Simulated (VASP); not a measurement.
# Sr (P6_3/mmc) in VASP: single point with PBEsol

Aim: the single point of Sr with PBEsol.

Program: VASP 6.6.1. These are calculated values, not measurements. Logs are shortened: lines on timing, memory, paths and dates and some standing lists are left out, and cuts for length are marked.

## Step 1: The cell of the first run

Symmetry: P6_3/mmc, No. 194, hexagonal system. The conventional cell has a = 3.374 Å, b = 3.374 Å, c = 5.451 Å, α = 90.00°, β = 90.00°, γ = 120.00°. Sr (site symmetry -6m2) has 12 Sr at 3.35 to 3.37 Å within 4.4 Å.

This isn't the form of Sr at room conditions, which is fcc.

## Step 2: Single point, PBEsol

The input, INCAR:

```
SYSTEM = Sr
ALGO = Normal ; EDIFF = 1E-6
ENCUT = 500 ; GGA = PS
GGA_COMPAT = .False. ; ISIF = 2
ISMEAR = -1 ; LASPH = .True.
LCHARG = .True. ; LELF = .True.
LREAL = .False. ; LVHAR = .True.
LWAVE = .False. ; NBANDS = 17
NELM = 120 ; PREC = Accurate
SIGMA = 0.1
```

The input, KPOINTS:

```
k-points
0
Gamma
  7 7 4
  0 0 0
```

The input, POSCAR:

```
Sr
1.0
    3.3741467480      0.0000000000      0.0000000000
   -1.6870733740      2.9220967999      0.0000000000
    0.0000000000      0.0000000000      5.4512728978
Sr
2
Direct
    0.3333333333      0.6666666667      0.2500000000
    0.6666666667      0.3333333333      0.7500000000
```

Potentials or basis: VASP PAW PBE potentials, release 64 (Sr_sv).

Launch:

```console
$ cat potpaw_PBE.64/Sr_sv/POTCAR > POTCAR
$ mpirun -np 1 vasp_std > vasp.out
```

OUTCAR:

```text
SYSTEM = Sr
   EDIFF = 1E-6
   ENCUT = 500
   GGA = PS
   ISIF = 2
   ISMEAR = -1
   LASPH = .True.
   LREAL = .False.
   NELM = 120
   PREC = Accurate

 ion  position               nearest neighbor table
   1  0.333  0.667  0.250-   2 3.35   2 3.35   2 3.35   2 3.35   2 3.35   2 3.35   2 4.75   2 4.75
                             2 4.75   2 4.75   2 4.75   2 4.75
   2  0.667  0.333  0.750-   1 3.35   1 3.35   1 3.35   1 3.35   1 3.35   1 3.35   1 4.75   1 4.75
                             1 4.75   1 4.75   1 4.75   1 4.75

  LATTYP: Found a hexagonal cell.
 ALAT       =     3.3741467480
 C/A-ratio  =     1.6156004184

  Lattice vectors:

 A1 = (   3.3741467480,   0.0000000000,   0.0000000000)
 A2 = (  -1.6870733740,   2.9220967999,   0.0000000000)
 A3 = (   0.0000000000,   0.0000000000,   5.4512728978)

Analysis of symmetry for initial positions (statically):
=====================================================================
 Subroutine PRICEL returns:
 Original cell was already a primitive cell.

 Routine SETGRP: Setting up the symmetry group for a
 hexagonal supercell.

 Subroutine GETGRP returns: Found 24 space group operations
 (whereof 12 operations were pure point group operations)
 out of a pool of 24 trial point group operations.

The static configuration has the point symmetry D_3d.
 The point group associated with its full space group is D_6h.

Analysis of symmetry for dynamics (positions and initial velocities):
=====================================================================
 Subroutine PRICEL returns:
 Original cell was already a primitive cell.

 Routine SETGRP: Setting up the symmetry group for a
 hexagonal supercell.

 Subroutine GETGRP returns: Found 24 space group operations
 (whereof 12 operations were pure point group operations)
 out of a pool of 24 trial point group operations.

The dynamic configuration has the point symmetry D_3d.
 The point group associated with its full space group is D_6h.

 Subroutine INISYM returns: Found 24 space group operations
 (whereof 12 operations are pure point group operations),
 and found     1 'primitive' translations

----------------------------------------------------------------------------------------

                                     Primitive cell

  volume of cell :      53.7473

  direct lattice vectors                    reciprocal lattice vectors
     3.374146748  0.000000000  0.000000000     0.296371224  0.171110006  0.000000000
    -1.687073374  2.922096800  0.000000000     0.000000000  0.342220011  0.000000000
     0.000000000  0.000000000  5.451272898     0.000000000  0.000000000  0.183443394

  length of vectors
     3.374146748  3.374146748  5.451272898     0.342220011  0.342220011  0.183443394

  position of ions in fractional coordinates (direct lattice)
     0.333333333  0.666666667  0.250000000
     0.666666667  0.333333333  0.750000000

  ion indices of the primitive-cell ions
   primitive index   ion index
                 1           1
                 2           2

----------------------------------------------------------------------------------------

 KPOINTS: k-points

Automatic generation of k-mesh.
 Grid dimensions read from file:
 generate k-points for:    7    7    4

 Generating k-lattice:

  Cartesian coordinates                     Fractional coordinates (reciprocal lattice)
     0.042338746  0.024444287  0.000000000     0.142857143  0.000000000  0.000000000
     0.000000000  0.048888573  0.000000000     0.000000000  0.142857143  0.000000000
     0.000000000  0.000000000  0.045860848     0.000000000  0.000000000  0.250000000

  Length of vectors
     0.048888573  0.048888573  0.045860848

  Shift w.r.t. Gamma in fractional coordinates (k-lattice)
     0.000000000  0.000000000  0.000000000

 Subroutine IBZKPT returns following result:
 ===========================================

 Found     24 irreducible k-points:

 Following reciprocal coordinates:
            Coordinates               Weight
  0.000000  0.000000  0.000000      1.000000
  0.142857 -0.000000  0.000000      6.000000
  0.285714 -0.000000  0.000000      6.000000
  0.428571 -0.000000  0.000000      6.000000
  0.142857  0.142857  0.000000      6.000000
  0.285714  0.142857  0.000000     12.000000
[... 16 lines left out ...]
  0.428571  0.142857  0.500000      6.000000
  0.285714  0.285714  0.500000      6.000000
   k-points           NKPTS =     24   k-points in BZ     NKDIM =     24   number of bands    NBANDS=     17
   number of dos      NEDOS =    301   number of ions     NIONS =      2
   total plane-waves  NPLWV =  31360
   dimension x,y,z NGX =    28 NGY =   28 NGZ =   40
   dimension x,y,z NGXF=    56 NGYF=   56 NGZF=   80
   ions per type =               2
   NGX,Y,Z   is equivalent  to a cutoff of  13.80, 13.80, 12.20 a.u.
   NGXF,Y,Z  is equivalent  to a cutoff of  27.59, 27.59, 24.40 a.u.
 SYSTEM =  Sr
   PREC   = accura    normal or accurate (medium, high low for compatibility)
   ISTART =      0    job   : 0-new  1-cont  2-samecut
   ICHARG =      2    charge: 1-file 2-atom 10-const
   ISPIN  =      1    spin polarized calculation?
   LNONCOLLINEAR =      F non collinear calculations
   LSORBIT =      F    spin-orbit coupling
   LASPH  =      T    aspherical Exc in radial PAW
   ENCUT  =  500.0 eV  36.75 Ry    6.06 a.u.   6.15  6.15  9.94*2*pi/ulx,y,z
   NELM   =    120;   NELMIN=  2; NELMDL= -5     # of ELM steps
   EDIFF  = 0.1E-05   stopping-criterion for ELM
   LREAL  =      F    real-space projection
   EDIFFG = 0.1E-04   stopping-criterion for IOM
   NSW    =      0    number of steps for IOM
   IBRION =     -1    ionic relax: 0-MD 1-quasi-New 2-CG
   NFREE  =      0    steps in history (QN), initial steepest desc. (CG)
   ISIF   =      2    stress and relaxation
   ISYM   =      2    0-nonsym 1-usesym 2-fastsym
   POTIM  = 0.5000    time-step for ionic-motion
   TEBEG  =    0.0;   TEEND  =   0.0 temperature during run
   PSTRESS=    0.0 pullay stress
   NELECT =      20.0000    total number of electrons
   NUPDOWN=      -1.0000    fix difference up-down
   EMIN   =  10.00;   EMAX   =-10.00  energy-range for DOS
   EFERMI =   0.00;   METHOD = LEGACY
   ISMEAR =    -1;   SIGMA  =   0.10  broadening in eV -4-tet -1-fermi 0-gaus
   EFERMI_NEDOS =   21; number of points for ismear=-14 and -15
   IALGO  =     38    algorithm
   IMIX   =      4    mixing-type and parameters
     AMIX     =   0.40;   BMIX     =  1.00
     AMIX_MAG =   1.60;   BMIX_MAG =  1.00
  volume/ion in A,a.u.               =      26.87       181.35
  Fermi-wavevector in a.u.,A,eV,Ry     =   1.177514  2.225178 18.865004  1.386539
  Thomas-Fermi vector in A             =   2.313859
   LORBIT       =      0    0 simple, 1 ext, 2 COOP (PROOUT), +10 PAW based schemes
   GGA     = PS    functional components
   LHFCALC =     F    Hartree Fock is set to
   AEXX    =    0.0000 exact exchange contribution
   IVDW    =     0    specifies the selected vdW correction
   LEPSILON=     F    determine dielectric tensor
   LRPA    =     F    only Hartree local field effects (RPA)
 non-spin polarized calculation
  energy-cutoff  :      500.00
  volume of cell :       53.75
 maximum number of plane-waves:      1387
 NGX is ok and might be reduce to    28

 number of electron      20.0000000 magnetization

 Free energy of the ion-electron system (eV)
  ---------------------------------------------------
  ext. energy  EPLUGINS =         0.00000000
  ---------------------------------------------------
  free energy    TOTEN  =        -1.57253122 eV

  energy without entropy =       -1.51471462  energy(sigma->0) =       -1.54362292

 E-fermi :   4.5056     XC(G=0): -10.0585

 val. band max:        4.4542306141   @ k =   0.1429   0.1429   0.2500
 cond. band min:       4.5474759599   @ k =   0.2857   0.2857   0.2500
 fundamental gap:      0.0932453458
 Fermi energy:         4.5055553437

 k-point     1 :       0.0000    0.0000    0.0000
  band No.  band energies     occupation
      1     -31.0139      2.00000
      2     -30.7112      2.00000
      3     -14.0315      2.00000
      4     -12.4283      2.00000
      5     -12.4283      2.00000
      6     -12.1986      2.00000
[... 9 lines left out ...]
     16       8.4628      0.00000
     17       9.3563      0.00000

 k-point     2 :       0.1429   -0.0000    0.0000
  band No.  band energies     occupation
      1     -30.9670      2.00000
      2     -30.6898      2.00000
      3     -13.9188      2.00000
      4     -12.7099      2.00000
      5     -12.5127      2.00000
      6     -12.4847      2.00000
[... 9 lines left out ...]
     16       8.5503      0.00000
     17       8.7389      0.00000

 k-point     3 :       0.2857   -0.0000    0.0000
  band No.  band energies     occupation
      1     -30.8537      2.00000
      2     -30.6473      2.00000
      3     -13.6218      2.00000
      4     -13.3174      2.00000
      5     -13.0500      2.00000
      6     -12.6839      2.00000
[... 9 lines left out ...]
     16       9.8956      0.00000
     17       9.8969      0.00000

 k-point     4 :       0.4286   -0.0000    0.0000
  band No.  band energies     occupation
      1     -30.7457      2.00000
      2     -30.6277      2.00000
      3     -13.7745      2.00000
      4     -13.4532      2.00000
      5     -13.2831      2.00000
      6     -12.8098      2.00000
[... 9 lines left out ...]
     16      12.1584      0.00000
     17      12.3465      0.00000
[... 343 lines left out ...]
      1     -30.7014      2.00000
      2     -30.7014      2.00000
      3     -13.6940      2.00000
      4     -13.6940      2.00000
      5     -12.8190      2.00000
      6     -12.8190      2.00000
[... 9 lines left out ...]
     16       8.7735      0.00000
     17      11.8569      0.00000

 k-point    23 :       0.4286    0.1429    0.5000
  band No.  band energies     occupation
      1     -30.6687      2.00000
      2     -30.6687      2.00000
      3     -13.8408      2.00000
      4     -13.8408      2.00000
      5     -12.9013      2.00000
      6     -12.9013      2.00000
[... 9 lines left out ...]
     16       9.2454      0.00000
     17      12.2468      0.00000

 k-point    24 :       0.2857    0.2857    0.5000
  band No.  band energies     occupation
      1     -30.6607      2.00000
      2     -30.6607      2.00000
      3     -13.6962      2.00000
      4     -13.6962      2.00000
      5     -13.1586      2.00000
      6     -13.1586      2.00000
[... 9 lines left out ...]
     16       8.7133      0.00000
     17      12.1162      0.00000

------------------------ aborting loop because EDIFF is reached ----------------------------------------

  FORCE on cell =-STRESS in cart. coord.  units (eV):
  Direction    XX          YY          ZZ          XY          YZ          ZX
  --------------------------------------------------------------------------------------
  -------------------------------------------------------------------------------------
  Total        6.7842552      6.7842552      6.7779021      0.0000000      0.0000000      0.0000000
  in kB      202.2349774    202.2349774    202.0455942      0.0000000      0.0000000      0.0000000
  external PRESSURE =     202.1718497 kB  Pullay stress =       0.0000000 kB

 VOLUME and BASIS-vectors are now :
 -----------------------------------------------------------------------------
  energy-cutoff  :      500.00
  volume of cell :       53.75
      direct lattice vectors                 reciprocal lattice vectors
     3.374146748  0.000000000  0.000000000     0.296371224  0.171110006  0.000000000
    -1.687073374  2.922096800  0.000000000     0.000000000  0.342220011  0.000000000
     0.000000000  0.000000000  5.451272898     0.000000000  0.000000000  0.183443394

 POSITION                                       TOTAL-FORCE (eV/Angst)
 -----------------------------------------------------------------------------------
     -0.00000      1.94806      1.36282        -0.000000     -0.000000      0.000000
      1.68707      0.97403      4.08845         0.000000      0.000000      0.000000
 -----------------------------------------------------------------------------------
    total drift:                               -0.000000      0.000000     -0.000000

  FREE ENERGIE OF THE ION-ELECTRON SYSTEM (eV)
  ---------------------------------------------------
  free  energy   TOTEN  =        -1.5725312209 eV

  energy  without entropy=       -1.5147146213  energy(sigma->0) =       -1.54362292
```

It took 21 s on 1 thread of Intel Xeon 8481C, shared host; peak memory 0.18 GiB.

Results:

| Item | Value |
| --- | --- |
| Free energy | -1.5725 eV |
| Pressure | 20.2 GPa |
| Band gap on the k mesh | zero (bands 10 and 11 overlap by 0.77 eV) |

Caveat: the cell stands under pressure; the PAW data sets were made with another functional, which shifts forces and pressure a little.

The gap in the log of VASP goes by the Fermi energy; the results here count the filled bands.